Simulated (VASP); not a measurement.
The system is LiCl.

```xyz
2
Lattice="0.0000 2.7574 2.7574 2.7574 0.0000 2.7574 2.7574 2.7574 0.0000" Properties=species:S:1:pos:R:3 pbc="T T T"
Li    0.0000    0.0000    0.0000
Cl    1.3787    1.3787    1.3787
```

* Program: VASP 6.6.1
* Task: relaxation of cell and atoms
* Functional: r2SCAN
* Potentials or basis: VASP PAW PBE potentials, release 64 (Li_sv, Cl)
* Cutoff: 600 eV
* k mesh: 8 × 8 × 8
* Occupations: fermi-dirac, width 0.02 eV
* Spin: no spin polarisation

At the start: pressure -0.9 GPa; volume 20.97 Å³/atom.

How do energy, volume and symmetry change on relaxing?

Over 5 steps the energy falls by 2.0 meV/atom and the volume is 20.26 Å³/atom (-3.3 %); space group F-43m (No. 216, to 0.1 Å) before and after.

The path:
| step | energy change (eV) | largest force (eV/Å) | pressure (GPa) | volume (Å³) |
| --- | --- | --- | --- | --- |
| 1 | 0.0000 | 0.0000 | -0.86 | 41.93 |
| 2 | -0.0029 | 0.0000 | -0.44 | 41.26 |
| 3 | -0.0038 | 0.0000 | -0.20 | 40.84 |
| 4 | -0.0036 | 0.0000 | 0.34 | 40.02 |
| 5 | -0.0040 | 0.0000 | -0.01 | 40.53 |

Final structure:
```yaml
crystal:
  lattice:
    - [0.00000, 2.72634, 2.72634]
    - [2.72634, 0.00000, 2.72634]
    - [2.72634, 2.72634, 0.00000]
  atoms:
    - { symbol: Li, position: [0.00000, 0.00000, 0.00000] }
    - { symbol: Cl, position: [0.25000, 0.25000, 0.25000] }
```

Caveat: the cutoff is under 1.25 times the usual one of these potentials, so pressure, stress and relaxed cells hold a basis-set (Pulay) error; the structure was generated, so it needn't be the stable form of LiCl; the PAW data sets were made with another functional, which shifts forces and pressure a little.

The r2SCAN cell relaxation behind this (2 atoms in its input) needed 6 min (wall time) on one MPI rank of virtual AMD Turin. Launch command: `mpirun -np 1 vasp_std > vasp.out`. The host was shared with other jobs.
